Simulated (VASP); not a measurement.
# NaCuH3 in VASP: further runs

The runs below take NaCuH3 through single point, relaxation of cell and atoms, with PBE.

Program: VASP 6.6.1. These are calculated values, not measurements. Logs are shortened: lines on timing, memory, paths and dates and some standing lists are left out, and cuts for length are marked.

## 1. The cell of the first run

The structure is cubic, space group Pm-3m (No. 221). The conventional cell has a = 3.395 Å, b = 3.395 Å, c = 3.395 Å, α = 90.00°, β = 90.00°, γ = 90.00°. Within 3.2 Å of Na (site symmetry m-3m) lie 12 H at 2.40 Å and 8 Cu at 2.94 Å. Within 2.3 Å of Cu (site symmetry m-3m) lie 6 H at 1.70 Å. Within 2.3 Å of H (site symmetry 4/mmm) lie 2 Cu at 1.70 Å.

## 2. Single point, PBE (7.83 Å³/atom)

Contents of INCAR:

```
SYSTEM = NaCuH3
PREC = Accurate ; ENCUT = 600
EDIFF = 1E-6 ; ISMEAR = 0
SIGMA = 0.1 ; LREAL = .FALSE.
LASPH = .TRUE. ; NELM = 120
ALGO = Normal ; ISIF = 2
LWAVE = .FALSE. ; LCHARG = .TRUE.
GGA = PE ; LELF = .TRUE.
LVHAR = .TRUE. ; NBANDS = 18
GGA_COMPAT = .FALSE.
```

Contents of KPOINTS:

```
Automatic mesh
0
G
  10 10 10
  0 0 0
```

Contents of POSCAR:

```
NaCuH3
1.0
    3.3953929133      0.0000000000      0.0000000000
    0.0000000000      3.3953929133      0.0000000000
    0.0000000000      0.0000000000      3.3953929133
Na Cu H
1 1 3
Direct
    0.0000000000      0.0000000000      0.0000000000
    0.5000000000      0.5000000000      0.5000000000
    0.0000000000      0.5000000000      0.5000000000
    0.5000000000      0.0000000000      0.5000000000
    0.5000000000      0.5000000000      0.0000000000
```

Potentials or basis: VASP PAW PBE potentials, release 64 (Na_pv, Cu, H).

Started as:

```console
$ cat potpaw_PBE.64/Na_pv/POTCAR potpaw_PBE.64/Cu/POTCAR potpaw_PBE.64/H/POTCAR > POTCAR
$ mpirun -np 1 vasp_std > vasp.out
```

OUTCAR:

```text
SYSTEM = NaCuH3
   PREC = Accurate
   ENCUT = 600
   EDIFF = 1E-6
   ISMEAR = 0
   LREAL = .FALSE.
   LASPH = .TRUE.
   NELM = 120
   ISIF = 2
   GGA = PE

 ion  position               nearest neighbor table
   1  0.000  0.000  0.000-
   2  0.500  0.500  0.500-   3 1.70   4 1.70   5 1.70   5 1.70   4 1.70   3 1.70
   3  0.000  0.500  0.500-   2 1.70   2 1.70
   4  0.500  0.000  0.500-   2 1.70   2 1.70
   5  0.500  0.500  0.000-   2 1.70   2 1.70

  LATTYP: Found a simple cubic cell.
 ALAT       =     3.3953929133

  Lattice vectors:

 A1 = (   3.3953929133,   0.0000000000,   0.0000000000)
 A2 = (   0.0000000000,   3.3953929133,   0.0000000000)
 A3 = (   0.0000000000,   0.0000000000,   3.3953929133)

Analysis of symmetry for initial positions (statically):
=====================================================================
 Subroutine PRICEL returns:
 Original cell was already a primitive cell.

 Routine SETGRP: Setting up the symmetry group for a
 simple cubic supercell.

 Subroutine GETGRP returns: Found 48 space group operations
 (whereof 48 operations were pure point group operations)
 out of a pool of 48 trial point group operations.

The static configuration has the point symmetry O_h .

Analysis of symmetry for dynamics (positions and initial velocities):
=====================================================================
 Subroutine PRICEL returns:
 Original cell was already a primitive cell.

 Routine SETGRP: Setting up the symmetry group for a
 simple cubic supercell.

 Subroutine GETGRP returns: Found 48 space group operations
 (whereof 48 operations were pure point group operations)
 out of a pool of 48 trial point group operations.

The dynamic configuration has the point symmetry O_h .

 Subroutine INISYM returns: Found 48 space group operations
 (whereof 48 operations are pure point group operations),
 and found     1 'primitive' translations

----------------------------------------------------------------------------------------

                                     Primitive cell

  volume of cell :      39.1444

  direct lattice vectors                    reciprocal lattice vectors
     3.395392913  0.000000000  0.000000000     0.294516725  0.000000000  0.000000000
     0.000000000  3.395392913  0.000000000     0.000000000  0.294516725  0.000000000
     0.000000000  0.000000000  3.395392913     0.000000000  0.000000000  0.294516725

  length of vectors
     3.395392913  3.395392913  3.395392913     0.294516725  0.294516725  0.294516725

  position of ions in fractional coordinates (direct lattice)
     0.000000000  0.000000000  0.000000000
     0.500000000  0.500000000  0.500000000
     0.000000000  0.500000000  0.500000000
     0.500000000  0.000000000  0.500000000
     0.500000000  0.500000000  0.000000000

  ion indices of the primitive-cell ions
   primitive index   ion index
                 1           1
                 2           2
                 3           3
                 4           4
                 5           5

----------------------------------------------------------------------------------------

 KPOINTS: Automatic mesh

Automatic generation of k-mesh.
 Grid dimensions read from file:
 generate k-points for:   10   10   10

 Generating k-lattice:

  Cartesian coordinates                     Fractional coordinates (reciprocal lattice)
     0.029451672  0.000000000  0.000000000     0.100000000  0.000000000  0.000000000
     0.000000000  0.029451672  0.000000000     0.000000000  0.100000000  0.000000000
     0.000000000  0.000000000  0.029451672     0.000000000  0.000000000  0.100000000

  Length of vectors
     0.029451672  0.029451672  0.029451672

  Shift w.r.t. Gamma in fractional coordinates (k-lattice)
     0.000000000  0.000000000  0.000000000

 Subroutine IBZKPT returns following result:
 ===========================================

 Found     56 irreducible k-points:

 Following reciprocal coordinates:
            Coordinates               Weight
  0.000000  0.000000  0.000000      1.000000
  0.100000  0.000000  0.000000      6.000000
  0.200000  0.000000  0.000000      6.000000
  0.300000  0.000000  0.000000      6.000000
  0.400000  0.000000  0.000000      6.000000
  0.500000  0.000000  0.000000      3.000000
[... 16 lines left out ...]
  0.200000  0.100000  0.100000     24.000000
  0.300000  0.100000  0.100000     24.000000
 [... further k-points ...]
   k-points           NKPTS =     56   k-points in BZ     NKDIM =     56   number of bands    NBANDS=     18
   number of dos      NEDOS =    301   number of ions     NIONS =      5
   total plane-waves  NPLWV =  21952
   dimension x,y,z NGX =    28 NGY =   28 NGZ =   28
   dimension x,y,z NGXF=    56 NGYF=   56 NGZF=   56
   ions per type =               1   1   3
   NGX,Y,Z   is equivalent  to a cutoff of  13.71, 13.71, 13.71 a.u.
   NGXF,Y,Z  is equivalent  to a cutoff of  27.42, 27.42, 27.42 a.u.
 SYSTEM =  NaCuH3
   PREC   = accura    normal or accurate (medium, high low for compatibility)
   ISTART =      0    job   : 0-new  1-cont  2-samecut
   ICHARG =      2    charge: 1-file 2-atom 10-const
   ISPIN  =      1    spin polarized calculation?
   LNONCOLLINEAR =      F non collinear calculations
   LSORBIT =      F    spin-orbit coupling
   LASPH  =      T    aspherical Exc in radial PAW
   ENCUT  =  600.0 eV  44.10 Ry    6.64 a.u.   6.78  6.78  6.78*2*pi/ulx,y,z
   NELM   =    120;   NELMIN=  2; NELMDL= -5     # of ELM steps
   EDIFF  = 0.1E-05   stopping-criterion for ELM
   LREAL  =      F    real-space projection
   EDIFFG = 0.1E-04   stopping-criterion for IOM
   NSW    =      0    number of steps for IOM
   IBRION =     -1    ionic relax: 0-MD 1-quasi-New 2-CG
   NFREE  =      0    steps in history (QN), initial steepest desc. (CG)
   ISIF   =      2    stress and relaxation
   ISYM   =      2    0-nonsym 1-usesym 2-fastsym
   POTIM  = 0.5000    time-step for ionic-motion
   TEBEG  =    0.0;   TEEND  =   0.0 temperature during run
   PSTRESS=    0.0 pullay stress
   NELECT =      21.0000    total number of electrons
   NUPDOWN=      -1.0000    fix difference up-down
   EMIN   =  10.00;   EMAX   =-10.00  energy-range for DOS
   EFERMI =   0.00;   METHOD = LEGACY
   ISMEAR =     0;   SIGMA  =   0.10  broadening in eV -4-tet -1-fermi 0-gaus
   EFERMI_NEDOS =   21; number of points for ismear=-14 and -15
   IALGO  =     38    algorithm
   IMIX   =      4    mixing-type and parameters
     AMIX     =   0.40;   BMIX     =  1.00
     AMIX_MAG =   1.60;   BMIX_MAG =  1.00
  volume/ion in A,a.u.               =       7.83        52.83
  Fermi-wavevector in a.u.,A,eV,Ry     =   1.330223  2.513758 24.075429  1.769494
  Thomas-Fermi vector in A             =   2.459326
   LORBIT       =      0    0 simple, 1 ext, 2 COOP (PROOUT), +10 PAW based schemes
   GGA     = PE    functional components
   LHFCALC =     F    Hartree Fock is set to
   AEXX    =    0.0000 exact exchange contribution
   IVDW    =     0    specifies the selected vdW correction
   LEPSILON=     F    determine dielectric tensor
   LRPA    =     F    only Hartree local field effects (RPA)
 non-spin polarized calculation
 Gauss-broadening in eV      SIGMA  =   0.10
  energy-cutoff  :      600.00
  volume of cell :       39.14
 maximum number of plane-waves:      1332
 NGX is ok and might be reduce to    28

 number of electron      21.0000006 magnetization

 Free energy of the ion-electron system (eV)
  ---------------------------------------------------
  ext. energy  EPLUGINS =         0.00000000
  ---------------------------------------------------
  free energy    TOTEN  =       -15.22976412 eV

  energy without entropy =      -15.22756691  energy(sigma->0) =      -15.22866551

 E-fermi :   3.6754     XC(G=0): -10.2614

 val. band max:        3.6149668160   @ k =   0.3000   0.2000   0.2000
 cond. band min:       3.7742983274   @ k =   0.4000   0.2000   0.2000
 fundamental gap:      0.1593315114
 Fermi energy:         3.6753758554

 k-point     1 :       0.0000    0.0000    0.0000
  band No.  band energies     occupation
      1     -20.0233      2.00000
      2     -20.0233      2.00000
      3     -20.0233      2.00000
      4      -6.1911      2.00000
      5      -2.1620      2.00000
      6      -2.1620      2.00000
[... 10 lines left out ...]
     17      18.0498      0.00000
     18      21.0260      0.00000

 k-point     2 :       0.1000    0.0000    0.0000
  band No.  band energies     occupation
      1     -20.0300      2.00000
      2     -20.0228      2.00000
      3     -20.0228      2.00000
      4      -6.0708      2.00000
      5      -2.1478      2.00000
      6      -2.1360      2.00000
[... 10 lines left out ...]
     17      17.8475      0.00000
     18      19.7275      0.00000

 k-point     3 :       0.2000    0.0000    0.0000
  band No.  band energies     occupation
      1     -20.0475      2.00000
      2     -20.0214      2.00000
      3     -20.0214      2.00000
      4      -5.7236      2.00000
      5      -2.1102      2.00000
      6      -2.0725      2.00000
[... 10 lines left out ...]
     17      17.1954      0.00000
     18      17.9971      0.00000

 k-point     4 :       0.3000    0.0000    0.0000
  band No.  band energies     occupation
      1     -20.0690      2.00000
      2     -20.0197      2.00000
      3     -20.0197      2.00000
      4      -5.2012      2.00000
      5      -2.0633      2.00000
      6      -2.0146      2.00000
[... 375 lines left out ...]
      4      -5.8312      2.00000
      5      -2.0980      2.00000
      6      -2.0980      2.00000
[... 10 lines left out ...]
     17      16.0484      0.00000
     18      19.0997      0.00000

 k-point    23 :       0.2000    0.1000    0.1000
  band No.  band energies     occupation
      1     -20.0461      2.00000
      2     -20.0277      2.00000
      3     -20.0264      2.00000
      4      -5.4859      2.00000
      5      -2.0582      2.00000
      6      -2.0217      2.00000
[... 10 lines left out ...]
     17      15.7817      0.00000
     18      18.6958      0.00000

 k-point    24 :       0.3000    0.1000    0.1000
  band No.  band energies     occupation
      1     -20.0669      2.00000
      2     -20.0257      2.00000
      3     -20.0245      2.00000
      4      -4.9667      2.00000
      5      -2.0082      2.00000
      6      -1.9383      2.00000
[... 10 lines left out ...]
     17      16.4316      0.00000
     18      18.0223      0.00000

 [... further k-points ...]

------------------------ aborting loop because EDIFF is reached ----------------------------------------

  FORCE on cell =-STRESS in cart. coord.  units (eV):
  Direction    XX          YY          ZZ          XY          YZ          ZX
  --------------------------------------------------------------------------------------
  -------------------------------------------------------------------------------------
  Total        1.9345516      1.9345516      1.9345516      0.0000000      0.0000000      0.0000000
  in kB       79.1809624     79.1809624     79.1809624      0.0000000      0.0000000      0.0000000
  external PRESSURE =      79.1809624 kB  Pullay stress =       0.0000000 kB

 VOLUME and BASIS-vectors are now :
 -----------------------------------------------------------------------------
  energy-cutoff  :      600.00
  volume of cell :       39.14
      direct lattice vectors                 reciprocal lattice vectors
     3.395392913  0.000000000  0.000000000     0.294516725  0.000000000  0.000000000
     0.000000000  3.395392913  0.000000000     0.000000000  0.294516725  0.000000000
     0.000000000  0.000000000  3.395392913     0.000000000  0.000000000  0.294516725

 POSITION                                       TOTAL-FORCE (eV/Angst)
 -----------------------------------------------------------------------------------
      0.00000      0.00000      0.00000         0.000000      0.000000      0.000000
      1.69770      1.69770      1.69770         0.000000      0.000000      0.000000
      0.00000      1.69770      1.69770         0.000000      0.000000      0.000000
      1.69770      0.00000      1.69770         0.000000      0.000000      0.000000
      1.69770      1.69770      0.00000         0.000000      0.000000      0.000000
 -----------------------------------------------------------------------------------
    total drift:                                0.000000      0.000000      0.000000

  FREE ENERGIE OF THE ION-ELECTRON SYSTEM (eV)
  ---------------------------------------------------
  free  energy   TOTEN  =       -15.2297641156 eV

  energy  without entropy=      -15.2275669139  energy(sigma->0) =      -15.22866551
```

It took 61 s on 1 thread of Intel Xeon 8481C, shared host; peak memory 0.19 GiB.

What came out:

```
Free energy            : -15.2298 eV
Pressure               : 7.9 GPa
Band gap on the k mesh : zero (an odd number of electrons rules out a gap without spin polarisation)
```

Caveat: the cell stands under pressure; an odd number of electrons without spin polarisation forces a metal; a magnetic or distorted state may lie lower.

(Part 1 of 2 ends here.)

The gap in the log of VASP goes by the Fermi energy; the results here count the filled bands.